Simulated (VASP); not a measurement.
Write the native input for VASP 6.6.1 that does the following.

| Property | Result |
| --- | --- |
| Task | single point |
| Functional | PBE |
| Potentials or basis | VASP PAW PBE potentials, release 64 (Si, S) |
| Cutoff | 500 eV |
| k mesh | 6 × 6 × 2 |
| Occupations | gaussian, width 0.01 eV |
| Spin | no spin polarisation |
| Dipole correction | no |
| Further INCAR settings | ALGO = Normal; EDIFF = 1e-06; NBANDS = 15 |

The structure of SiS2 lies in POSCAR:

```
SiS2
1.0
    3.1679036365      0.0000000000      0.0000000000
   -1.5839518182      2.7434850259      0.0000000000
    0.0000000000      0.0000000000      5.6891820632
Si S
1 2
Direct
    0.0000000000      0.0000000000      0.0000000000
    0.3333333333      0.6666666667      0.2228893838
    0.6666666667      0.3333333333      0.7771106162
```

This cell differs from its parent crystal: volume changed by -10%.

One way to write it, as run:

INCAR

```
PREC = Accurate
ENCUT = 500
EDIFF = 1E-6
ISMEAR = 0
SIGMA = 0.01
LREAL = F
LASPH = T
NELM = 120
ALGO = Normal
ISIF = 2
LWAVE = F
LCHARG = F
GGA = PE
NBANDS = 15
GGA_COMPAT = F
```

KPOINTS

```
regular mesh
0
Gamma
  6 6 2
```

Potentials or basis: VASP PAW PBE potentials, release 64 (Si, S).

The run is started by

```bash
$ cat potpaw_PBE.64/Si/POTCAR potpaw_PBE.64/S/POTCAR > POTCAR
$ mpirun -np 1 vasp_std > vasp.out
```

Results of the run:

* Pressure: 16.0 GPa
* Largest force: 1.431 eV/Å
* Band gap on the k mesh: 1.38 eV, indirect (least direct gap 2.06 eV)

Caveat: the k points lie up to 0.55 Å⁻¹ apart; this functional lacks dispersion, which binds the layers, so the pressure and a relaxed spacing across them are unreliable; forces of over 1 eV/Å act on the atoms, so gaps and moduli don't describe the material at rest.

It took 10 s on 1 thread of Intel Xeon 8259CL, on a shared host, peak memory 0.15 GiB.
